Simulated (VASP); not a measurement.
Write the native input for VASP 6.6.1 that does the following.

| Item | Value |
| --- | --- |
| Task | single point |
| Functional | PBE |
| Potentials or basis | VASP PAW PBE potentials, release 64 (Ir, Bi_d) |
| Cutoff | 500 eV |
| k mesh | 10 × 10 × 10 |
| Occupations | gaussian, width 0.05 eV |
| Spin | no spin polarisation |
| Dipole correction | no |
| Further INCAR settings | ALGO = Normal; EDIFF = 1e-06; NBANDS = 19 |

The structure of BiIr lies in POSCAR:

```
BiIr
1.0
    0.0204864635      3.0775463254      3.1134439581
    3.0849989678      0.0162855079      3.1176449138
    3.1264266658      3.1231749790     -0.0251421901
Ir Bi
1 1
Direct
    0.0371752628     -0.0403125517      0.0024165498
    0.2128247372      0.2903125517      0.2475834502
```

This cell differs from its parent crystal: atoms moved at random and the cell strained at random.

One way to write it, as run:

INCAR

```
SYSTEM = BiIr
PREC = Accurate ; ENCUT = 500
EDIFF = 1E-6 ; ISMEAR = 0
SIGMA = 0.05 ; LREAL = .FALSE.
LASPH = .TRUE. ; NELM = 120
ALGO = Normal ; ISIF = 2
LWAVE = .FALSE. ; LCHARG = .TRUE.
GGA = PE ; LELF = .TRUE.
LVHAR = .TRUE. ; NBANDS = 19
GGA_COMPAT = .FALSE.
```

KPOINTS

```
Automatic mesh
0
G
  10 10 10
  0 0 0
```

Potentials or basis: VASP PAW PBE potentials, release 64 (Ir, Bi_d).

Run with:

```bash
$ cat potpaw_PBE.64/Ir/POTCAR potpaw_PBE.64/Bi_d/POTCAR > POTCAR
$ mpirun -np 1 vasp_std > vasp.out
```

It gave:

* Pressure: 1.9 GPa
* Largest force: 4.366 eV/Å
* Band gap on the k mesh: zero (bands 12 and 13 overlap by 2.67 eV)

Caveat: the cell differs from its parent crystal (atoms moved at random and the cell strained at random); spin-orbit coupling is left out, which moves the levels of the heavy elements; forces of over 1 eV/Å act on the atoms, so gaps and moduli don't describe the material at rest.

Run time: 2 min on 1 thread of Intel(R) Xeon(R) 6975P-C (Granite Rapids), on a shared host, peak memory 0.63 GiB.
